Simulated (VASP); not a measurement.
# BiS (R-3m) in VASP: notebook

BiS is run at these levels: PBE0, B3LYP, PBE-based screened hybrid with 25 % exact exchange, HSE06; tasks: single point, relaxation of cell and atoms.

All numbers are computed with VASP 6.6.1; they aren't measurements. Logs are shortened: lines on timing, memory, paths and dates and some standing lists are left out, and cuts for length are marked.

### Step 1. The cell of the first run

It takes space group R-3m (No. 166, trigonal). Conventional cell: a = 4.219 Å, b = 4.219 Å, c = 10.501 Å, α = 90.00°, β = 90.00°, γ = 120.00°. Bi (site symmetry -3m) has 6 S at 3.00 Å within 3.9 Å. Within 3.9 Å of S (site symmetry -3m) lie 6 Bi at 3.00 Å.

### Step 2. Single point, PBE0

The input, POSCAR:

```
BiS
1.0
    2.1092708700      1.2177881000      3.5004874800
   -2.1092708700      1.2177881000      3.5004874800
    0.0000000000     -2.4355762100      3.5004874800
Bi S
1 1
Direct
    0.0000000000      0.0000000000      0.0000000000
    0.5000000000      0.5000000000      0.5000000000
```

The input, INCAR.step1:

```
PREC = Accurate
ENCUT = 520
EDIFF = 1E-5
ISMEAR = -1
SIGMA = 0.05
LREAL = F
LASPH = T
NELM = 80
ALGO = Normal
ISIF = 2
LWAVE = T
LCHARG = F
NBANDS = 18
GGA = PE
```

The input, INCAR.step2:

```
PREC = Accurate
ENCUT = 520
EDIFF = 1E-6
ISMEAR = -1
SIGMA = 0.05
LREAL = F
LASPH = T
NELM = 80
ALGO = Normal
ISIF = 2
LWAVE = F
LCHARG = F
GGA = PE
LHFCALC = T
AEXX = 0.25
PRECFOCK = Normal
NBANDS = 18
ISTART = 1
```

The input, KPOINTS:

```
regular mesh
0
Gamma
  4 4 4
```

Potentials or basis: VASP PAW PBE potentials, release 64 (Bi_d, S).

The run is started by

```bash
$ cat potpaw_PBE.64/Bi_d/POTCAR potpaw_PBE.64/S/POTCAR > POTCAR
$ cp INCAR.step1 INCAR
$ mpirun -np 1 vasp_std > vasp.out
$ cp INCAR.step2 INCAR
$ mpirun -np 1 vasp_std > vasp.out
```

OUTCAR:

```text
PREC = Accurate
   ENCUT = 520
   EDIFF = 1E-6
   ISMEAR = -1
   LREAL = F
   LASPH = T
   NELM = 80
   ISIF = 2
   GGA = PE
   LHFCALC = T
   AEXX = 0.25
   PRECFOCK = Normal
   ISTART = 1

 ion  position               nearest neighbor table
   1  0.000  0.000  0.000-   2 3.00   2 3.00   2 3.00   2 3.00   2 3.00   2 3.00
   2  0.500  0.500  0.500-   1 3.00   1 3.00   1 3.00   1 3.00   1 3.00   1 3.00

  LATTYP: Found a trigonal (rhomboedric) cell.
 ALAT       =     4.2644394775
 COS(alpha) =     0.5107049814

  Lattice vectors:

 A1 = (   2.1092708700,   1.2177881000,   3.5004874800)
 A2 = (  -2.1092708700,   1.2177881000,   3.5004874800)
 A3 = (   0.0000000000,  -2.4355762100,   3.5004874800)

Analysis of symmetry for initial positions (statically):
=====================================================================
 Subroutine PRICEL returns:
 Original cell was already a primitive cell.

 Routine SETGRP: Setting up the symmetry group for a
 trigonal (rhombohedral) supercell.

 Subroutine GETGRP returns: Found 12 space group operations
 (whereof 12 operations were pure point group operations)
 out of a pool of 12 trial point group operations.

The static configuration has the point symmetry D_3d.

Analysis of symmetry for dynamics (positions and initial velocities):
=====================================================================
 Subroutine PRICEL returns:
 Original cell was already a primitive cell.

 Routine SETGRP: Setting up the symmetry group for a
 trigonal (rhombohedral) supercell.

 Subroutine GETGRP returns: Found 12 space group operations
 (whereof 12 operations were pure point group operations)
 out of a pool of 12 trial point group operations.

The dynamic configuration has the point symmetry D_3d.

 Subroutine INISYM returns: Found 12 space group operations
 (whereof 12 operations are pure point group operations),
 and found     1 'primitive' translations

----------------------------------------------------------------------------------------

                                     Primitive cell

  volume of cell :      53.9491

  direct lattice vectors                    reciprocal lattice vectors
     2.109270870  1.217788100  3.500487480     0.237048739  0.136860153  0.095224832
    -2.109270870  1.217788100  3.500487480    -0.237048739  0.136860153  0.095224832
     0.000000000 -2.435576210  3.500487480     0.000000000 -0.273720307  0.095224832

  length of vectors
     4.264439477  4.264439477  4.264439479     0.289811275  0.289811275  0.289811275

  position of ions in fractional coordinates (direct lattice)
     0.000000000  0.000000000  0.000000000
     0.500000000  0.500000000  0.500000000

  ion indices of the primitive-cell ions
   primitive index   ion index
                 1           1
                 2           2

----------------------------------------------------------------------------------------

 KPOINTS: regular mesh

Automatic generation of k-mesh.
 Grid dimensions read from file:
 generate k-points for:    4    4    4

 Generating k-lattice:

  Cartesian coordinates                     Fractional coordinates (reciprocal lattice)
     0.059262185  0.034215038  0.023806208     0.250000000  0.000000000  0.000000000
    -0.059262185  0.034215038  0.023806208     0.000000000  0.250000000  0.000000000
     0.000000000 -0.068430077  0.023806208     0.000000000  0.000000000  0.250000000

  Length of vectors
     0.072452819  0.072452819  0.072452819

  Shift w.r.t. Gamma in fractional coordinates (k-lattice)
     0.000000000  0.000000000  0.000000000

 Subroutine IBZKPT returns following result:
 ===========================================

 Found     13 irreducible k-points:

 Following reciprocal coordinates:
            Coordinates               Weight
  0.000000  0.000000  0.000000      1.000000
  0.250000  0.000000  0.000000      6.000000
  0.500000  0.000000  0.000000      3.000000
  0.250000  0.250000  0.000000      6.000000
  0.500000  0.250000  0.000000     12.000000
 -0.250000  0.250000  0.000000      6.000000
  0.500000  0.500000  0.000000      3.000000
  0.250000  0.250000  0.250000      2.000000
  0.500000  0.250000  0.250000      6.000000
 -0.250000  0.250000  0.250000      6.000000
  0.500000  0.500000  0.250000      6.000000
 -0.250000  0.500000  0.250000      6.000000
  0.500000  0.500000  0.500000      1.000000
   k-points           NKPTS =     13   k-points in BZ     NKDIM =     64   number of bands    NBANDS=     18
   number of dos      NEDOS =    301   number of ions     NIONS =      2
   total plane-waves  NPLWV =  32768
   dimension x,y,z NGX =    32 NGY =   32 NGZ =   32
   dimension x,y,z NGXF=    64 NGYF=   64 NGZF=   64
   ions per type =               1   1
   NGX,Y,Z   is equivalent  to a cutoff of  12.47, 12.47, 12.47 a.u.
   NGXF,Y,Z  is equivalent  to a cutoff of  24.95, 24.95, 24.95 a.u.
 SYSTEM =  unknown system
   PREC   = accura    normal or accurate (medium, high low for compatibility)
   ISTART =      1    job   : 0-new  1-cont  2-samecut
   ICHARG =      0    charge: 1-file 2-atom 10-const
   ISPIN  =      1    spin polarized calculation?
   LNONCOLLINEAR =      F non collinear calculations
   LSORBIT =      F    spin-orbit coupling
   LASPH  =      T    aspherical Exc in radial PAW
   ENCUT  =  520.0 eV  38.22 Ry    6.18 a.u.   7.93  7.93  7.93*2*pi/ulx,y,z
   NELM   =     80;   NELMIN=  2; NELMDL=  0     # of ELM steps
   EDIFF  = 0.1E-05   stopping-criterion for ELM
   LREAL  =      F    real-space projection
   EDIFFG = 0.1E-04   stopping-criterion for IOM
   NSW    =      0    number of steps for IOM
   IBRION =     -1    ionic relax: 0-MD 1-quasi-New 2-CG
   NFREE  =      0    steps in history (QN), initial steepest desc. (CG)
   ISIF   =      2    stress and relaxation
   ISYM   =      3    0-nonsym 1-usesym 2-fastsym
   POTIM  = 0.5000    time-step for ionic-motion
   TEBEG  =    0.0;   TEEND  =   0.0 temperature during run
   PSTRESS=    0.0 pullay stress
   NELECT =      21.0000    total number of electrons
   NUPDOWN=      -1.0000    fix difference up-down
   EMIN   =  10.00;   EMAX   =-10.00  energy-range for DOS
   EFERMI =   0.00;   METHOD = LEGACY
   ISMEAR =    -1;   SIGMA  =   0.05  broadening in eV -4-tet -1-fermi 0-gaus
   EFERMI_NEDOS =   21; number of points for ismear=-14 and -15
   IALGO  =     38    algorithm
   IMIX   =      1    mixing-type and parameters
     AMIX     =   0.40;   BMIX     =  1.00
     AMIX_MAG =   1.60;   BMIX_MAG =  1.00
  volume/ion in A,a.u.               =      26.97       182.03
  Fermi-wavevector in a.u.,A,eV,Ry     =   1.195327  2.258840 19.440087  1.428806
  Thomas-Fermi vector in A             =   2.331295
   LORBIT       =      0    0 simple, 1 ext, 2 COOP (PROOUT), +10 PAW based schemes
   GGA     = PE    functional components
   LHFCALC =     T    Hartree Fock is set to
   PRECFOCK=normal    Normal, Fast or Accurate (Low or Medium for compatibility)
   ENCUT4O =  -1.0   cutoff for four orbital integrals eV
   NKREDX  =     1    reduce k-point grid by
   NKREDY  =     1    reduce k-point grid by
   NKREDZ  =     1    reduce k-point grid by
   AEXX    =    0.2500 exact exchange contribution
   HFSCREEN=    0.0000 screening length (either q_TF or 0.3 A-1)
   HFSCREENC=   0.0000 screening length for correlation (either q_TF or 0.3 A-1)
   ENCUTFOCK=  -1.0 apply spherical cutoff to Coloumb kernel
   IVDW    =     0    specifies the selected vdW correction
   LEPSILON=     F    determine dielectric tensor
   LRPA    =     F    only Hartree local field effects (RPA)
 non-spin polarized calculation
  energy-cutoff  :      520.00
  volume of cell :       53.95
 maximum number of plane-waves:      1466
  NGX = 24; NGY = 24; NGZ = 24

 number of electron      21.0000005 magnetization

 Free energy of the ion-electron system (eV)
  ---------------------------------------------------
  ext. energy  EPLUGINS =         0.00000000
  ---------------------------------------------------
  free energy    TOTEN  =       -10.79011399 eV

  energy without entropy =      -10.78406797  energy(sigma->0) =      -10.78709098

 E-fermi :   6.9766     XC(G=0):  -7.7235

 val. band max:        6.3682202732   @ k =  -0.2500   0.5000   0.2500
 cond. band min:       7.0115528800   @ k =  -0.2500   0.2500   0.0000
 fundamental gap:      0.6433326069
 Fermi energy:         6.9766499167

 k-point     1 :       0.0000    0.0000    0.0000
  band No.  band energies     occupation
      1     -19.5782      2.00000
      2     -19.5782      2.00000
      3     -19.5628      2.00000
      4     -19.5620      2.00000
      5     -19.5620      2.00000
      6     -10.4814      2.00000
[... 10 lines left out ...]
     17      14.5363      0.00000
     18      15.0866      0.00000

 k-point     2 :       0.2500    0.0000    0.0000
  band No.  band energies     occupation
      1     -19.5797      2.00000
      2     -19.5687      2.00000
      3     -19.5672      2.00000
      4     -19.5648      2.00000
      5     -19.5535      2.00000
      6      -9.8800      2.00000
[... 10 lines left out ...]
     17      17.5340      0.00000
     18      18.0690      0.00000

 k-point     3 :       0.5000    0.0000    0.0000
  band No.  band energies     occupation
      1     -19.5830      2.00000
      2     -19.5730      2.00000
      3     -19.5655      2.00000
      4     -19.5577      2.00000
      5     -19.5437      2.00000
      6      -8.8512      2.00000
[... 10 lines left out ...]
     17      16.8302      0.00000
     18      18.3003      0.00000

 k-point     4 :       0.2500    0.2500    0.0000
  band No.  band energies     occupation
      1     -19.5852      2.00000
      2     -19.5722      2.00000
      3     -19.5675      2.00000
      4     -19.5553      2.00000
      5     -19.5522      2.00000
      6      -9.7103      2.00000
[... 144 lines left out ...]
      4     -19.5486      2.00000
      5     -19.5472      2.00000
      6      -8.8050      2.00000
[... 10 lines left out ...]
     17      17.7802      0.00000
     18      18.3731      0.00000

 k-point    12 :      -0.2500    0.5000    0.2500
  band No.  band energies     occupation
      1     -19.5902      2.00000
      2     -19.5677      2.00000
      3     -19.5654      2.00000
      4     -19.5573      2.00000
      5     -19.5420      2.00000
      6      -8.4970      2.00000
[... 10 lines left out ...]
     17      18.7793      0.00000
     18      19.1713      0.00000

 k-point    13 :       0.5000    0.5000    0.5000
  band No.  band energies     occupation
      1     -19.5851      2.00000
      2     -19.5851      2.00000
      3     -19.5584      2.00000
      4     -19.5481      2.00000
      5     -19.5481      2.00000
      6      -8.8784      2.00000
[... 10 lines left out ...]
     17      16.6367      0.00000
     18      18.3689      0.00000

------------------------ aborting loop because EDIFF is reached ----------------------------------------

  FORCE on cell =-STRESS in cart. coord.  units (eV):
  Direction    XX          YY          ZZ          XY          YZ          ZX
  --------------------------------------------------------------------------------------
  -------------------------------------------------------------------------------------
  Total       -1.2897569     -1.2897569     -1.2593078      0.0000000      0.0000000      0.0000000
  in kB      -38.3031590    -38.3031589    -37.3988804      0.0000000      0.0000000      0.0000000
  external PRESSURE =     -38.0017328 kB  Pullay stress =       0.0000000 kB

 VOLUME and BASIS-vectors are now :
 -----------------------------------------------------------------------------
  energy-cutoff  :      520.00
  volume of cell :       53.95
      direct lattice vectors                 reciprocal lattice vectors
     2.109270870  1.217788100  3.500487480     0.237048739  0.136860153  0.095224832
    -2.109270870  1.217788100  3.500487480    -0.237048739  0.136860153  0.095224832
     0.000000000 -2.435576210  3.500487480     0.000000000 -0.273720307  0.095224832

 POSITION                                       TOTAL-FORCE (eV/Angst)
 -----------------------------------------------------------------------------------
      0.00000      0.00000      0.00000         0.000000     -0.000000     -0.000000
      0.00000     -0.00000      5.25073         0.000000      0.000000      0.000000
 -----------------------------------------------------------------------------------
    total drift:                               -0.000001     -0.000001      0.000002

  FREE ENERGIE OF THE ION-ELECTRON SYSTEM (eV)
  ---------------------------------------------------
  free  energy   TOTEN  =       -10.7901139910 eV

  energy  without entropy=      -10.7840679717  energy(sigma->0) =      -10.78709098
```

It took 8 min on 1 thread of Intel Xeon Platinum 8259CL at 2.50GHz (Skylake/Cascade Lake), shared host; peak memory 0.19 GiB.

What came out:

* Free energy: -10.7901 eV
* Pressure: -3.8 GPa
* Band gap on the k mesh: zero (an odd number of electrons rules out a gap without spin polarisation)

Stress tensor (GPa, compression positive):
```
-3.83  0.00  0.00
 0.00 -3.83  0.00
 0.00  0.00 -3.74
```

Levels at points of the mesh, in eV from the Fermi level:
| k point | band 8 | band 9 | band 10 | band 11 | band 12 | band 13 |
| --- | --- | --- | --- | --- | --- | --- |
| (0.00, 0.00, 0.00) | -4.74 | -4.60 | -4.60 | 3.12 | 3.12 | 3.15 |
| (0.50, 0.00, 0.00) | -4.20 | -4.15 | -2.98 | -2.13 | -0.84 | -0.76 |
| (0.50, 0.50, 0.00) | -8.04 | -6.20 | -6.08 | 2.88 | 3.90 | 3.90 |
| (0.50, 0.50, 0.50) | -4.12 | -4.12 | -2.89 | -2.01 | -0.66 | -0.66 |

Caveat: the k points lie up to 0.46 Å⁻¹ apart, too coarse for converged energies and pressures of a metal; the PAW data sets were made with another functional, which shifts forces and pressure a little; spin-orbit coupling is left out, which moves the levels of the heavy elements; an odd number of electrons without spin polarisation forces a metal; a magnetic or distorted state may lie lower.

[end of part 1 of 2]

The gap in the log of VASP goes by the Fermi energy; the results here count the filled bands.